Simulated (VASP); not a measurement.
## BeTe: single point with HSE06

Crystal: BeTe.

```
CELL_PARAMETERS angstrom
0.07543 2.90405 2.90405
2.90405 0.07543 2.90405
2.90405 2.90405 0.07543
ATOMIC_POSITIONS crystal
Be 0.00100 0.00100 0.00100
Te 0.24900 0.24900 0.24900
```

This cell differs from its parent crystal: strain along [111] +4.0%.

```json
{
 "Program": "VASP 6.6.1",
 "Task": "single point",
 "Functional": "HSE06",
 "Potentials or basis": "VASP PAW PBE potentials, release 64 (Be, Te)",
 "Cutoff": "520 eV",
 "k mesh": "6 × 6 × 6",
 "Occupations": "gaussian, width 0.01 eV",
 "Spin": "no spin polarisation"
}
```

| Quantity | Value |
| --- | --- |
| Pressure | -3.0 GPa |
| Band gap on the k mesh | 2.64 eV (least direct gap 3.79 eV) |

Forces in eV/Å, atoms in the order of the input:
```
Be  -0.001 -0.001 -0.001
Te   0.001  0.001  0.001
```

Stress tensor (GPa, compression positive):
```
-2.97 -1.26 -1.26
-1.26 -2.97 -1.26
-1.26 -1.26 -2.97
```

Levels at points of the mesh, in eV from the valence-band top:
```tsv
k point	band 2	band 3	band 4	band 5	band 6	band 7
(0.00, 0.00, 0.00)	-0.27	0.00	0.00	3.79	4.50	4.57
(0.50, 0.00, 0.00)	-5.84	-1.32	-1.24	3.49	5.25	5.49
(0.50, 0.50, 0.00)	-5.45	-2.89	-2.62	2.64	3.40	10.55
(0.50, 0.50, 0.50)	-5.84	-1.02	-1.02	3.90	5.55	5.55
```

Wall time 19 min on 1 thread of Intel(R) Xeon(R) Platinum 8375C CPU @ 2.90GHz (Ice Lake) (shared host), peak memory 0.31 GiB.

Caveat: the cell differs from its parent crystal (strain along [111] +4.0%); the PAW data sets were made with another functional, which shifts forces and pressure a little; spin-orbit coupling is left out, which moves the levels of the heavy elements. A k mesh can miss the band edges.
